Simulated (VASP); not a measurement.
# Ga2As5 (P6/mmm) in VASP: single point with PBE

Aim: the single point of Ga2As5 with PBE.

Program: VASP 6.6.1. These are calculated values, not measurements. Logs are shortened: lines on timing, memory, paths and dates and some standing lists are left out, and cuts for length are marked.

## Step 1: The cell of the first run

The structure is hexagonal, space group P6/mmm (No. 191). Conventional cell: a = 4.802 Å, b = 4.802 Å, c = 7.872 Å, α = 90.00°, β = 90.00°, γ = 120.00°. Ga (site symmetry 6mm) has 7 As at 2.55 to 3.10 Å and 1 Ga at 2.76 Å within 3.4 Å. Within 3.7 Å of As (site symmetry -6m2) lie 3 As at 2.77 Å and 6 Ga at 3.10 Å. Within 4.0 Å of As (site symmetry -6m2) lie 8 As at 2.77 to 3.94 Å and 6 Ga at 3.77 Å. Within 3.4 Å of As (site symmetry 6/mmm) lie 2 Ga at 2.55 Å and 6 As at 2.77 Å.

The cell was generated, and may not be a known phase.

## Step 2: Single point, PBE

Contents of INCAR:

```
PREC = Accurate
ENCUT = 500
EDIFF = 1E-6
ISMEAR = 0
SIGMA = 0.2
LREAL = False
LASPH = True
NELM = 120
ALGO = Normal
ISIF = 2
LWAVE = False
LCHARG = False
GGA = PE
NBANDS = 34
GGA_COMPAT = False
```

Contents of KPOINTS:

```
Automatic mesh
0
Gamma
  4 4 2
```

Contents of POSCAR:

```
Ga2As5
1.0
    4.8024859035     -0.0000000026      0.0000000000
   -2.4012429494      4.1590747950      0.0000000000
    0.0000000000      0.0000000000      7.8715650554
Ga As
2 5
Direct
    0.0000000000      0.0000000000      0.6755650066
    0.0000000000      0.0000000000      0.3244349934
    0.3333333333      0.6666666667      0.5000000000
    0.6666666667      0.3333333333      0.5000000000
    0.3333333333      0.6666666667      0.0000000000
    0.6666666667      0.3333333333      0.0000000000
    0.0000000000      0.0000000000      0.0000000000
```

Potentials or basis: VASP PAW PBE potentials, release 64 (Ga_d, As).

On the command line:

```console
> cat potpaw_PBE.64/Ga_d/POTCAR potpaw_PBE.64/As/POTCAR > POTCAR
> mpirun -np 1 vasp_std > vasp.out
```

OUTCAR:

```text
PREC = Accurate
   ENCUT = 500
   EDIFF = 1E-6
   ISMEAR = 0
   LREAL = False
   LASPH = True
   NELM = 120
   ISIF = 2
   GGA = PE

 ion  position               nearest neighbor table
   1  0.000  0.000  0.676-   7 2.55   2 2.76
   2  0.000  0.000  0.324-   7 2.55   1 2.76
   3  0.333  0.667  0.500-   4 2.77   4 2.77   4 2.77
   4  0.667  0.333  0.500-   3 2.77   3 2.77   3 2.77
   5  0.333  0.667  0.000-   7 2.77   6 2.77   6 2.77   7 2.77   7 2.77   6 2.77
   6  0.667  0.333  0.000-   7 2.77   5 2.77   5 2.77   7 2.77   7 2.77   5 2.77
   7  0.000  0.000  0.000-   1 2.55   2 2.55   5 2.77   6 2.77   5 2.77   6 2.77   6 2.77   5 2.77

  LATTYP: Found a hexagonal cell.
 ALAT       =     4.8024859035
 C/A-ratio  =     1.6390605227

  Lattice vectors:

 A1 = (   4.8024859035,  -0.0000000026,   0.0000000000)
 A2 = (  -2.4012429494,   4.1590747950,   0.0000000000)
 A3 = (   0.0000000000,   0.0000000000,   7.8715650554)

Analysis of symmetry for initial positions (statically):
=====================================================================
 Subroutine PRICEL returns:
 Original cell was already a primitive cell.

 Routine SETGRP: Setting up the symmetry group for a
 hexagonal supercell.

 Subroutine GETGRP returns: Found 24 space group operations
 (whereof 24 operations were pure point group operations)
 out of a pool of 24 trial point group operations.

The static configuration has the point symmetry D_6h.

Analysis of symmetry for dynamics (positions and initial velocities):
=====================================================================
 Subroutine PRICEL returns:
 Original cell was already a primitive cell.

 Routine SETGRP: Setting up the symmetry group for a
 hexagonal supercell.

 Subroutine GETGRP returns: Found 24 space group operations
 (whereof 24 operations were pure point group operations)
 out of a pool of 24 trial point group operations.

The dynamic configuration has the point symmetry D_6h.

 Subroutine INISYM returns: Found 24 space group operations
 (whereof 24 operations are pure point group operations),
 and found     1 'primitive' translations

----------------------------------------------------------------------------------------

                                     Primitive cell

  volume of cell :     157.2258

  direct lattice vectors                    reciprocal lattice vectors
     4.802485904 -0.000000003  0.000000000     0.208225494  0.120219045  0.000000000
    -2.401242949  4.159074795  0.000000000     0.000000000  0.240438090  0.000000000
     0.000000000  0.000000000  7.871565055     0.000000000  0.000000000  0.127039540

  length of vectors
     4.802485904  4.802485903  7.871565055     0.240438090  0.240438090  0.127039540

  position of ions in fractional coordinates (direct lattice)
     0.000000000  0.000000000  0.675565007
     0.000000000  0.000000000  0.324434993
     0.333333333  0.666666667  0.500000000
     0.666666667  0.333333333  0.500000000
     0.333333333  0.666666667  0.000000000
     0.666666667  0.333333333  0.000000000
     0.000000000  0.000000000  0.000000000

  ion indices of the primitive-cell ions
   primitive index   ion index
                 1           1
                 2           2
                 3           3
                 4           4
                 5           5
                 6           6
                 7           7

----------------------------------------------------------------------------------------

 KPOINTS: Automatic mesh

Automatic generation of k-mesh.
 Grid dimensions read from file:
 generate k-points for:    4    4    2

 Generating k-lattice:

  Cartesian coordinates                     Fractional coordinates (reciprocal lattice)
     0.052056374  0.030054761  0.000000000     0.250000000 -0.000000000  0.000000000
     0.000000000  0.060109523  0.000000000    -0.000000000  0.250000000  0.000000000
     0.000000000  0.000000000  0.063519770     0.000000000  0.000000000  0.500000000

  Length of vectors
     0.060109523  0.060109523  0.063519770

  Shift w.r.t. Gamma in fractional coordinates (k-lattice)
     0.000000000  0.000000000  0.000000000

 Subroutine IBZKPT returns following result:
 ===========================================

 Found      8 irreducible k-points:

 Following reciprocal coordinates:
            Coordinates               Weight
  0.000000  0.000000  0.000000      1.000000
  0.250000 -0.000000  0.000000      6.000000
  0.500000 -0.000000  0.000000      3.000000
  0.250000  0.250000  0.000000      6.000000
  0.000000  0.000000  0.500000      1.000000
  0.250000 -0.000000  0.500000      6.000000
  0.500000 -0.000000  0.500000      3.000000
  0.250000  0.250000  0.500000      6.000000
   k-points           NKPTS =      8   k-points in BZ     NKDIM =      8   number of bands    NBANDS=     34
   number of dos      NEDOS =    301   number of ions     NIONS =      7
   total plane-waves  NPLWV =  77760
   dimension x,y,z NGX =    36 NGY =   36 NGZ =   60
   dimension x,y,z NGXF=    72 NGYF=   72 NGZF=  120
   ions per type =               2   5
   NGX,Y,Z   is equivalent  to a cutoff of  12.46, 12.46, 12.67 a.u.
   NGXF,Y,Z  is equivalent  to a cutoff of  24.92, 24.92, 25.34 a.u.
 SYSTEM =  unknown system
   PREC   = accura    normal or accurate (medium, high low for compatibility)
   ISTART =      0    job   : 0-new  1-cont  2-samecut
   ICHARG =      2    charge: 1-file 2-atom 10-const
   ISPIN  =      1    spin polarized calculation?
   LNONCOLLINEAR =      F non collinear calculations
   LSORBIT =      F    spin-orbit coupling
   LASPH  =      T    aspherical Exc in radial PAW
   ENCUT  =  500.0 eV  36.75 Ry    6.06 a.u.   8.76  8.76 14.35*2*pi/ulx,y,z
   NELM   =    120;   NELMIN=  2; NELMDL= -5     # of ELM steps
   EDIFF  = 0.1E-05   stopping-criterion for ELM
   LREAL  =      F    real-space projection
   EDIFFG = 0.1E-04   stopping-criterion for IOM
   NSW    =      0    number of steps for IOM
   IBRION =     -1    ionic relax: 0-MD 1-quasi-New 2-CG
   NFREE  =      0    steps in history (QN), initial steepest desc. (CG)
   ISIF   =      2    stress and relaxation
   ISYM   =      2    0-nonsym 1-usesym 2-fastsym
   POTIM  = 0.5000    time-step for ionic-motion
   TEBEG  =    0.0;   TEEND  =   0.0 temperature during run
   PSTRESS=    0.0 pullay stress
   NELECT =      51.0000    total number of electrons
   NUPDOWN=      -1.0000    fix difference up-down
   EMIN   =  10.00;   EMAX   =-10.00  energy-range for DOS
   EFERMI =   0.00;   METHOD = LEGACY
   ISMEAR =     0;   SIGMA  =   0.20  broadening in eV -4-tet -1-fermi 0-gaus
   EFERMI_NEDOS =   21; number of points for ismear=-14 and -15
   IALGO  =     38    algorithm
   IMIX   =      4    mixing-type and parameters
     AMIX     =   0.40;   BMIX     =  1.00
     AMIX_MAG =   1.60;   BMIX_MAG =  1.00
  volume/ion in A,a.u.               =      22.46       151.57
  Fermi-wavevector in a.u.,A,eV,Ry     =   1.124839  2.125637 17.214936  1.265262
  Thomas-Fermi vector in A             =   2.261513
   LORBIT       =      0    0 simple, 1 ext, 2 COOP (PROOUT), +10 PAW based schemes
   GGA     = PE    functional components
   LHFCALC =     F    Hartree Fock is set to
   AEXX    =    0.0000 exact exchange contribution
   IVDW    =     0    specifies the selected vdW correction
   LEPSILON=     F    determine dielectric tensor
   LRPA    =     F    only Hartree local field effects (RPA)
 non-spin polarized calculation
 Gauss-broadening in eV      SIGMA  =   0.20
  energy-cutoff  :      500.00
  volume of cell :      157.23
 maximum number of plane-waves:      4036
 NGX is ok and might be reduce to    36

 number of electron      50.9999953 magnetization

 Free energy of the ion-electron system (eV)
  ---------------------------------------------------
  ext. energy  EPLUGINS =         0.00000000
  ---------------------------------------------------
  free energy    TOTEN  =       -26.22682029 eV

  energy without entropy =      -26.12613734  energy(sigma->0) =      -26.17647882

 E-fermi :   4.5852     XC(G=0):  -9.8875

 val. band max:        4.5174705271   @ k =   0.2500  -0.0000   0.5000
 cond. band min:       4.6461730310   @ k =   0.2500  -0.0000   0.5000
 fundamental gap:      0.1287025039
 Fermi energy:         4.5852360748

 k-point     1 :       0.0000    0.0000    0.0000
  band No.  band energies     occupation
      1     -10.6943      2.00000
      2     -10.5378      2.00000
      3     -10.5378      2.00000
      4     -10.5137      2.00000
      5     -10.5137      2.00000
      6     -10.4963      2.00000
[... 26 lines left out ...]
     33       7.4848      0.00000
     34       9.8816      0.00000

 k-point     2 :       0.2500   -0.0000    0.0000
  band No.  band energies     occupation
      1     -10.6762      2.00000
      2     -10.5508      2.00000
      3     -10.5392      2.00000
      4     -10.5178      2.00000
      5     -10.5100      2.00000
      6     -10.4970      2.00000
[... 26 lines left out ...]
     33       8.4561      0.00000
     34       8.5823      0.00000

 k-point     3 :       0.5000   -0.0000    0.0000
  band No.  band energies     occupation
      1     -10.6636      2.00000
      2     -10.5614      2.00000
      3     -10.5405      2.00000
      4     -10.5226      2.00000
      5     -10.5065      2.00000
      6     -10.4978      2.00000
[... 26 lines left out ...]
     33       7.4816      0.00000
     34       7.5382      0.00000

 k-point     4 :       0.2500    0.2500    0.0000
  band No.  band energies     occupation
      1     -10.6640      2.00000
      2     -10.5570      2.00000
      3     -10.5468      2.00000
      4     -10.5167      2.00000
      5     -10.5102      2.00000
      6     -10.4965      2.00000
[... 26 lines left out ...]
     33       7.8797      0.00000
     34       7.9500      0.00000

 k-point     5 :       0.0000    0.0000    0.5000
  band No.  band energies     occupation
      1     -10.6297      2.00000
      2     -10.5361      2.00000
      3     -10.5361      2.00000
      4     -10.5136      2.00000
      5     -10.5136      2.00000
      6     -10.5113      2.00000
[... 26 lines left out ...]
     33       8.9818      0.00000
     34       9.4589      0.00000

 k-point     6 :       0.2500   -0.0000    0.5000
  band No.  band energies     occupation
      1     -10.6289      2.00000
      2     -10.5483      2.00000
      3     -10.5375      2.00000
      4     -10.5176      2.00000
      5     -10.5099      2.00000
      6     -10.4972      2.00000
[... 26 lines left out ...]
     33       8.6055      0.00000
     34       8.8971      0.00000

 k-point     7 :       0.5000   -0.0000    0.5000
  band No.  band energies     occupation
      1     -10.6281      2.00000
      2     -10.5579      2.00000
      3     -10.5386      2.00000
      4     -10.5222      2.00000
      5     -10.5064      2.00000
      6     -10.4981      2.00000
[... 26 lines left out ...]
     33       7.4160      0.00000
     34       8.1619      0.00000

 k-point     8 :       0.2500    0.2500    0.5000
  band No.  band energies     occupation
      1     -10.6281      2.00000
      2     -10.5541      2.00000
      3     -10.5449      2.00000
      4     -10.5162      2.00000
      5     -10.5099      2.00000
      6     -10.4967      2.00000
[... 26 lines left out ...]
     33       8.4268      0.00000
     34       9.1387      0.00000

------------------------ aborting loop because EDIFF is reached ----------------------------------------

  FORCE on cell =-STRESS in cart. coord.  units (eV):
  Direction    XX          YY          ZZ          XY          YZ          ZX
  --------------------------------------------------------------------------------------
  -------------------------------------------------------------------------------------
  Total        0.1013907      0.1013907      0.1108774      0.0000000      0.0000000      0.0000000
  in kB        1.0332005      1.0332005      1.1298732      0.0000000      0.0000000      0.0000000
  external PRESSURE =       1.0654247 kB  Pullay stress =       0.0000000 kB

 VOLUME and BASIS-vectors are now :
 -----------------------------------------------------------------------------
  energy-cutoff  :      500.00
  volume of cell :      157.23
      direct lattice vectors                 reciprocal lattice vectors
     4.802485904 -0.000000003  0.000000000     0.208225494  0.120219045  0.000000000
    -2.401242949  4.159074795  0.000000000     0.000000000  0.240438090  0.000000000
     0.000000000  0.000000000  7.871565055     0.000000000  0.000000000  0.127039540

 POSITION                                       TOTAL-FORCE (eV/Angst)
 -----------------------------------------------------------------------------------
      0.00000      0.00000      5.31775         0.000000      0.000000      0.038763
      0.00000      0.00000      2.55381        -0.000000     -0.000000     -0.038763
      0.00000      2.77272      3.93578         0.000000      0.000000     -0.000000
      2.40124      1.38636      3.93578        -0.000000      0.000000     -0.000000
      0.00000      2.77272      0.00000        -0.000000      0.000000     -0.000000
      2.40124      1.38636      0.00000         0.000000      0.000000     -0.000000
      0.00000      0.00000      0.00000        -0.000000      0.000000     -0.000000
 -----------------------------------------------------------------------------------
    total drift:                                0.000000     -0.000000      0.000000

  FREE ENERGIE OF THE ION-ELECTRON SYSTEM (eV)
  ---------------------------------------------------
  free  energy   TOTEN  =       -26.2268202904 eV

  energy  without entropy=      -26.1261373432  energy(sigma->0) =      -26.17647882
```

Run time: 72 s. Hardware: 1 thread of Intel Xeon 8481C, shared host; peak memory 0.27 GiB.

Results:

```yaml
Free_energy: -26.2268 eV
Pressure: 0.1 GPa
Largest_force: 0.039 eV/Å
Band_gap_on_the_k_mesh: zero (an odd number of electrons rules out a gap without spin polarisation)
```

Forces in eV/Å, atoms in the order of the input:
```
Ga   0.000  0.000  0.039
Ga   0.000  0.000 -0.039
As   0.000  0.000  0.000
As   0.000  0.000  0.000
As   0.000  0.000  0.000
As   0.000  0.000  0.000
As   0.000  0.000  0.000
```

Caveat: the k points lie up to 0.40 Å⁻¹ apart, too coarse for converged energies and pressures of a metal; an odd number of electrons without spin polarisation forces a metal; a magnetic or distorted state may lie lower.

The gap in the log of VASP goes by the Fermi energy; the results here count the filled bands.